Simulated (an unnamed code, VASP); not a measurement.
Given: the input of a run of VASP 6.6.1 on WS2.

File POSCAR:

```
WS2
1.0
    3.1835163552      0.0000000000      0.0000000000
   -1.5917581776      2.7570060369      0.0000000000
    0.0000000000      0.0000000000     16.9505778900
W S
1 2
Direct
    0.0000000000      0.0000000000      0.0000000000
    0.3333333333      0.6666666667      0.0920005100
    0.3333333333      0.6666666667      0.9079994900
```

The input INCAR.step1:

```
SYSTEM = WS2
ALGO = Normal
EDIFF = 1E-5
ENCUT = 520
GGA = PE
ISIF = 2
ISMEAR = -1
LASPH = .TRUE.
LCHARG = .FALSE.
LREAL = .FALSE.
LWAVE = .TRUE.
NBANDS = 20
NELM = 60
PREC = Accurate
SIGMA = 0.05
```

Contents of INCAR.step2:

```
SYSTEM = WS2
AEXX = 0.05
ALGO = Normal
EDIFF = 1E-7
ENCUT = 520
GGA = PE
HFSCREEN = 0.2
ISIF = 2
ISMEAR = -1
ISTART = 1
LASPH = .TRUE.
LCHARG = .FALSE.
LHFCALC = .TRUE.
LREAL = .FALSE.
LWAVE = .FALSE.
NBANDS = 20
NELM = 60
PREC = Accurate
PRECFOCK = Normal
SIGMA = 0.05
```

File KPOINTS:

```
k-points
0
G
  5 5 1
  0 0 0
```

Potentials or basis: VASP PAW PBE potentials, release 64 (W_sv, S).

Run with:

```bash
$ cat potpaw_PBE.64/W_sv/POTCAR potpaw_PBE.64/S/POTCAR > POTCAR
$ cp INCAR.step1 INCAR
$ mpirun -np 1 vasp_std > vasp.out
$ cp INCAR.step2 INCAR
$ mpirun -np 1 vasp_std > vasp.out
```

Question: Translate it to the unnamed code. Potentials there: unnamed-code PAW.

Answer: As run (the cutoff follows the program's own potentials):

The input input.yaml:

```yaml
crystal:
  lattice:
    - [3.1835163552, 0.0, 0.0]
    - [-1.5917581776, 2.7570060369, 0.0]
    - [0.0, 0.0, 16.95057789]
  atoms:
    - { symbol: W, position: [0.0, 0.0, 0.0] }
    - { symbol: S, position: [0.3333333333, 0.6666666667, 0.09200051] }
    - { symbol: S, position: [0.3333333333, 0.6666666667, 0.90799949] }
hamiltonian:
  xc: { exchange: pbe, correlation: pbe, exx: { coeff: 0.05, omega: 0.2 } }
  pseudopotentials: { kind: paw }
kpoints:
  mp_grid: { grid: [5, 5, 1] }
scf:
  occupations: { method: fermi_dirac, width: 0.05 }
output:
  forces: true
  stress: true
  eigenvalues: true
```

Potentials or basis: unnamed-code PAW.

Launch:

```sh
$ dft run input.yaml --threads 2 --pin off --max-ram 5632MiB --backend cpu --events-out ev --progress --plain --runs-dir out
```

Both were run:

|  | VASP | unnamed code | unnamed code less VASP |
| --- | --- | --- | --- |
| gap on the k mesh at the Fermi level (eV) | 2.31 | 2.30 | -0.007 |
| least direct gap on the mesh (eV) | 2.82 | 2.82 | -0.003 |
| rms of the force components (eV/Å) | 0.070 | 0.074 | +0.0039 |

VASP's potentials were made for PBE, not for PBE-based screened hybrid. Atom by atom the forces differ by 0.004 eV/Å (rms over components).

The k mesh is coarse, so the values compare programs but aren't converged. Spin-orbit coupling is off throughout. Noted on the unnamed code's run: odd divisions of the mesh miss points on the zone boundary, where band edges often lie, so the gap on the mesh can be too wide.

How long it took:

|  | VASP | unnamed code |
| --- | --- | --- |
| wall time | not given | 16 s |
| run on | 1 core | 2 threads |
| processor | Intel Xeon Platinum 8375C (Ice Lake) | Arm Neoverse V1 |
| launch command | `mpirun -np 1 vasp_std > vasp.out` | `dft run input.yaml --threads 2 --pin off --max-ram 5632MiB --backend cpu --events-out ev --progress --plain --runs-dir out` |

Each time is that of a single run on a host shared with other jobs, which can slow it. A run may also have computed things that aren't shown. The unnamed code was a development build. These times show the scale of the cost.
